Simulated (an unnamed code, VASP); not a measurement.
# AlNi3: VASP beside the unnamed code

```
Al Ni
1.0
     0.00000   -3.56668    0.00000
     0.00000    0.00000   -3.56668
    10.70004   -0.59457    0.59457
Al Ni
3 9
Direct
  0.84719 0.15281 0.91665
  0.95833 0.04167 0.24998
  0.90276 0.09724 0.58332
  0.45833 0.54167 0.24998
  0.40276 0.59724 0.58332
  0.34719 0.65281 0.91665
  0.98611 0.51389 0.08332
  0.93054 0.56946 0.41665
  0.87498 0.62502 0.74998
  0.48611 0.01389 0.08332
  0.43054 0.06946 0.41665
  0.37498 0.12502 0.74998
```

Alike in both runs: task single point; functional PBE; k mesh 13 × 13 × 5; occupations gaussian, width 0.15 eV; collinear spin.

|  | VASP | unnamed code |
| --- | --- | --- |
| version | VASP 6.6.1 | unnamed code |
| potentials or method | VASP PAW PBE potentials, release 64 (Al, Ni) | scalar-relativistic, plane waves, PAW |
| plane-wave cutoff (eV) | 520 | 420 |
| valence electrons in the cell | 99 | 171 |

The unnamed code gave:

| Property | Result |
| --- | --- |
| gap on the k mesh at the Fermi level (eV) | none |
| pressure (GPa) | 3.9 |
| traceless stress, the component that is largest in VASP (GPa) | 4.79 |
| rms of the force components (eV/Å) | 0.713 |
| net moment per atom (μB) | 0.14 |
| size of the moment on the site where the two differ most (μB) | 0.25 |

Task: Which values does VASP return?

Result: gap on the k mesh at the Fermi level (eV): none; pressure (GPa): 3.8; traceless stress, the component that is largest in VASP (GPa): 4.81; rms of the force components (eV/Å): 0.708; net moment per atom (μB): 0.00; size of the moment on the site where the two differ most (μB): 0.00.

The net moments are unlike, so the other rows may belong to different states. Site moments also hang on the region over which each program counts them. Atom by atom the forces differ by 0.009 eV/Å (rms over components). A gap of «none» marks a metal or a gap that the smearing closes. VASP's potentials hold 99 valence electrons a cell and the unnamed code's 171, so a difference there can come from the potentials and not from the codes.

How long it took:

|  | VASP | unnamed code |
| --- | --- | --- |
| wall time | not given | 7.3 min |
| run on | 8 cores (one MPI rank each) | 2 threads |
| processor | Intel Xeon Platinum 8488C (Sapphire Rapids) | Intel Xeon 6975P-C (Granite Rapids) |
| launch command | `mpirun -np 8 vasp_std > vasp.out` | `dft run input.yaml --threads 2 --pin off --max-ram 5120MiB --backend cpu --events-out ev --progress --plain --runs-dir out` |

Each time is that of a single run on a shared host, so it is rough. A time includes anything else that the run computed. The unnamed code was a development build.
